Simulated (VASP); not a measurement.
A run of VASP 6.6.1:

File INCAR:

```
SYSTEM = Si8HO16
PREC = Accurate
ENCUT = 520
EDIFF = 1E-6
ISMEAR = -1
SIGMA = 0.01
LREAL = .FALSE.
LASPH = .TRUE.
NELM = 200
ALGO = Normal
ISIF = 2
LWAVE = .FALSE.
LCHARG = .FALSE.
ISPIN = 2
MAGMOM = 0 0 0 0 0 0 0 0 0.02 0 0 0 0 0.02 0.01 0.01 0 0 0 0 0.01 0.01 0 0 0.84
LORBIT = 11
NUPDOWN = 1.0
GGA = PE
NBANDS = 86
GGA_COMPAT = .FALSE.
```

File KPOINTS:

```
Automatic mesh
0
G
  1 1 1
  0 0 0
```

Contents of POSCAR:

```
Si8HO16
1.0
    0.0000000000      5.0813926894      7.0944098913
    5.0813926894      0.0000000000      7.0944098913
    5.0813926894      5.0813926894      0.0000000000
Si O H
8 16 1
Direct
    0.2505595497      0.2503192025      0.4539520843
    0.7476956836      0.7505697851      0.9553914907
    0.0801434307      0.6686466052      0.1245538415
    0.5808748272      0.1694635635      0.6227874712
    0.4172549224      0.8313092181      0.3740622626
    0.9182119903      0.3317706632      0.8738283112
   -0.0007948759      0.0002714079      0.2917095691
    0.4990634758      0.5001105839      0.7930490988
    0.0910046970      0.2386373434      0.6693516985
    0.5870210703      0.7367636307      0.1688533897
    0.4849236497      0.3403845347      0.7521797829
    0.9841453153      0.8403118062      0.2528902808
    0.4134687513      0.2628428166      0.4902773412
    0.9094345561      0.7608091748      0.9973340440
    0.2051943593      0.8686588159      0.3855755144
    0.7050381663      0.3706890231      0.8861135686
    0.0126952426      0.1619183010      0.0790933640
    0.5111435428      0.6621737272      0.5798208923
    0.3772590470      0.0453956701      0.3602718943
    0.8766738387      0.5464993317      0.8598478788
    0.2954020207      0.6272050680      0.9657178814
    0.7945843002      0.1300563187      0.4620424475
    0.1191732778      0.4553004181      0.2852735181
    0.6194638997      0.9563184861      0.7847661958
    0.0038251107     -0.0031839626      0.7520205266
```

Potentials or basis: VASP PAW PBE potentials, release 64 (Si, O, H).

The run is started by

```console
$ cat potpaw_PBE.64/Si/POTCAR potpaw_PBE.64/O/POTCAR potpaw_PBE.64/H/POTCAR > POTCAR
$ mpirun -np 1 vasp_gam > vasp.out
```

Hardware: 1 thread of Intel Xeon 8481C (shared host).

**Question.** Estimate the wall time of this run.

**Answer.** It took 2.6 min on 1 thread of Intel Xeon 8481C (shared host), peak memory 0.76 GiB. Counts: scf iterations 17, k points 1.
